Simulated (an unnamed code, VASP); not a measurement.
**MgO in VASP and in the unnamed code**

The input POSCAR:

```
MgO
1.0
    0.0000000000      2.1021680206      2.1021680206
    2.1021680206      0.0000000000      2.1021680206
    2.1021680206      2.1021680206      0.0000000000
Mg O
1 1
Direct
    0.0000000000      0.0000000000      0.0000000000
    0.5000000000      0.5000000000      0.5000000000
```

Contents of INCAR.step1:

```
SYSTEM = MgO
PREC     = Accurate       ! precision mode
ENCUT    = 520            ! plane-wave cutoff, eV
EDIFF    = 1E-5           ! SCF threshold, eV
ISMEAR   = 0              ! smearing method
SIGMA    = 0.01           ! smearing width, eV
LREAL    = .FALSE.        ! projectors in reciprocal space
LASPH    = .TRUE.         ! aspherical terms in the spheres
NELM     = 60             ! most SCF steps
ALGO     = Normal         ! electronic algorithm
ISIF     = 2              ! what is computed and relaxed
LWAVE    = .TRUE.         ! write WAVECAR
LCHARG   = .FALSE.        ! write CHGCAR
NBANDS   = 11             ! bands
GGA      = PE             ! functional
```

INCAR.step2

```
SYSTEM = MgO
PREC     = Accurate       ! precision mode
ENCUT    = 520            ! plane-wave cutoff, eV
EDIFF    = 1E-6           ! SCF threshold, eV
ISMEAR   = 0              ! smearing method
SIGMA    = 0.01           ! smearing width, eV
LREAL    = .FALSE.        ! projectors in reciprocal space
LASPH    = .TRUE.         ! aspherical terms in the spheres
NELM     = 60             ! most SCF steps
ALGO     = Normal         ! electronic algorithm
ISIF     = 2              ! what is computed and relaxed
LWAVE    = .FALSE.        ! write WAVECAR
LCHARG   = .FALSE.        ! write CHGCAR
GGA      = PE             ! functional
LHFCALC  = .TRUE.         ! exact exchange
HFSCREEN = 0.2079         ! screening, 1/A
PRECFOCK = Normal       
NBANDS   = 11             ! bands
ISTART   = 1
```

Contents of KPOINTS:

```
regular mesh
0
G
  8 8 8
  0 0 0
```

Input for the unnamed code:

```yaml
crystal:
  lattice:
    - [0.0, 2.1021680206, 2.1021680206]
    - [2.1021680206, 0.0, 2.1021680206]
    - [2.1021680206, 2.1021680206, 0.0]
  atoms:
    - { symbol: Mg, position: [0.0, 0.0, 0.0] }
    - { symbol: O, position: [0.5, 0.5, 0.5] }
kpoints:
  mp_grid: { grid: [8, 8, 8] }
  band_path:
    path:
      - [0.0, 0.0, 0.0]
      - [0.5, 0.0, 0.5]
      - [0.625, 0.25, 0.625]
      - [0.375, 0.375, 0.75]
      - [0.5, 0.5, 0.5]
      - [0.5, 0.25, 0.75]
    npoints: 1
hamiltonian:
  xc: hse06
scf:
  occupations: { method: fixed }
  n_extra_bands: 4
output:
  forces: true
  stress: true
  eigenvalues: true
```

Alike in both runs: task single point; functional HSE06; k mesh 8 × 8 × 8; no spin polarisation.

```csv
,VASP,unnamed code
version,VASP 6.6.1,unnamed code
potentials or method,"VASP PAW PBE potentials, release 64 (Mg, O)","plane waves, PAW"
plane-wave cutoff (eV),520,420
occupations,"gaussian, width 0.01 eV",fixed
valence electrons in the cell,8,16
```

The unnamed code gave:

* gap on the k mesh at the Fermi level (eV): 6.54
* pressure (GPa): -0.3

Q: Estimate VASP's values.

A: gap on the k mesh at the Fermi level (eV): 6.50; pressure (GPa): -0.6.

VASP's potentials hold 8 valence electrons a cell and the unnamed code's 16, so a difference there can come from the potentials and not from the codes. The unnamed code's warnings: stress exchange threshold loose, stress scf threshold loose.

Run times:

- unnamed code: 18 s of wall time on 2 threads of an Arm Neoverse V1, started by `dft run input.yaml --threads 2 --pin off --max-ram 2211MiB --backend cpu --events-out ev --progress --plain --runs-dir out`.

Each run was timed once on a host shared with other jobs, which can slow it. A time includes anything else that the run computed. The unnamed code was a development build.
